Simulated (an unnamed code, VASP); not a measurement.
**One calculation of Rh, two programs**

```xyz
1
Lattice="-1.5292 1.5292 1.5292 1.5292 -1.5292 1.5292 1.5292 1.5292 -1.5292" Properties=species:S:1:pos:R:3 pbc="T T T"
Rh    0.0000    0.0000    0.0000
```

Alike in both runs: functional r2SCAN; k mesh 15 × 15 × 15; occupations fermi-dirac, width 0.05 eV; collinear spin.

The unnamed code relaxed the structure, and its values are those at the end. VASP's run is a single point on that final structure, the one shown.

|  | VASP | unnamed code |
| --- | --- | --- |
| version | VASP 6.6.1 | unnamed code |
| potentials or method | VASP PAW PBE potentials, release 64 (Rh_sv_GW) | plane waves (500 eV) with PAW, scalar-relativistic |
| plane-wave cutoff (eV) | 680 | 500 |
| valence electrons in the cell | 17 | 17 |

|  | VASP | unnamed code | unnamed code less VASP |
| --- | --- | --- | --- |
| pressure (GPa) | 0.1 | 0.0 | -0.10 |
| net moment per atom (μB) | 0.93 | 0.93 | -0.002 |
| size of the moment on the site where the two differ most (μB) | 0.93 | 0.94 | +0.004 |

VASP's potentials were made for PBE, not for r2SCAN. Site moments also hang on the region over which each program counts them. With one functional, cell and mesh, what is left measures potentials, basis and numerics.

How long it took:

- unnamed code: 16 s of wall time on 2 threads of an Arm Neoverse V2, started by `dft run input.yaml --threads 2 --pin off --max-ram 6144MiB --backend cpu --events-out ev --progress --plain --runs-dir out`.

Each run was timed once on a host shared with other jobs, which can slow it. The unnamed code's time covers its whole relaxation, of 5 steps. The unnamed code was a development build.
